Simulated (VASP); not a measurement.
# MgI2: G0W0 quasiparticle levels with PBE

MgI2:

```
Mg I
1.0
     0.00000    3.75572    3.75572
     3.75572    0.00000    3.75572
     3.75572    3.75572    0.00000
Mg I
1 2
Cartesian
  0.0000 0.0000 0.0000
  1.8779 1.8779 1.8779
  5.6336 5.6336 5.6336
```

```json
{
 "Program": "VASP 6.6.1",
 "Task": "G0W0 quasiparticle levels",
 "Functional": "PBE",
 "Potentials or basis": "VASP PAW PBE potentials, release 64 (Mg_GW, I_GW)",
 "Cutoff": "500 eV",
 "k mesh": "4 × 4 × 4",
 "Occupations": "gaussian, width 0.01 eV",
 "Spin": "no spin polarisation",
 "Dipole correction": "no",
 "GW scheme": "G0W0",
 "GW iterations": "1",
 "Cutoff of the response function": "80",
 "Frequency points": "96",
 "Empty bands": "172",
 "Further INCAR settings": "ALGO = EVGW0; EDIFF = 1e-08; NBANDS = 180"
}
```

```
Quasiparticle gap                                   : 1.65 eV
Least direct quasiparticle gap                      : 2.01 eV
Band gap of the starting levels on the mesh         : 0.57 eV
Least direct gap of the starting levels on the mesh : 1.06 eV
```

Run time: 7 min on 1 thread of Intel(R) Xeon(R) 6975P-C (Granite Rapids), with other jobs on the host, peak memory 1.6 GiB.

Caveat: the k points lie up to 0.36 Å⁻¹ apart; bands, screening cutoff and mesh are small and nothing is extrapolated, so the quasiparticle values aren't converged; the structure was generated, so it needn't be the stable form of MgI2; spin-orbit coupling is left out, which moves the levels of the heavy elements.
